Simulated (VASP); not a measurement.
Input of a VASP 6.6.1 run:

Contents of INCAR:

```
ALGO = Normal ; EDIFF = 1E-6
ENCUT = 500 ; GGA = PE
GGA_COMPAT = False ; ISIF = 2
ISMEAR = 0 ; LASPH = True
LCHARG = False ; LREAL = False
LWAVE = False ; NBANDS = 38
NELM = 120 ; PREC = Accurate
SIGMA = 0.2
```

KPOINTS

```
k-points
0
Gamma
  4 4 2
```

Contents of POSCAR:

```
HfMo2As4
1.0
    4.5564143782     -0.0000000030      0.0000000000
   -2.2782071865      3.9459706032      0.0000000000
    0.0000000000      0.0000000000      8.2235201358
Hf Mo As
1 2 4
Direct
    0.0000000000      0.0000000000      0.0000000000
    0.3333333333      0.6666666667      0.5000000000
    0.6666666667      0.3333333333      0.5000000000
    0.6666666667      0.3333333333      0.8187129660
    0.6666666667      0.3333333333      0.1812870340
    0.3333333333      0.6666666667      0.0000000000
    0.0000000000      0.0000000000      0.5000000000
```

Potentials or basis: VASP PAW PBE potentials, release 64 (Hf_pv, Mo_sv, As).

The run is started by

```sh
$ cat potpaw_PBE.64/Hf_pv/POTCAR potpaw_PBE.64/Mo_sv/POTCAR potpaw_PBE.64/As/POTCAR > POTCAR
$ mpirun -np 1 vasp_std > vasp.out
```

Question: Predict the pressure.

Answer: -0.1 GPa.

Question: What does it give for the largest force?

Answer: 0.046 eV/Å.

Forces in eV/Å, atoms in the order of the input:
```
Hf   0.000  0.000  0.000
Mo   0.000  0.000  0.000
Mo   0.000  0.000  0.000
As   0.000  0.000  0.046
As   0.000  0.000 -0.046
As   0.000  0.000  0.000
As   0.000  0.000  0.000
```

Caveat: the k points lie up to 0.40 Å⁻¹ apart.

Cost: the PBE single point behind this (7 atoms in its input) needed 57 s of wall time on one MPI rank of Intel Xeon (Emerald Rapids). The host was shared, so the time is rough.
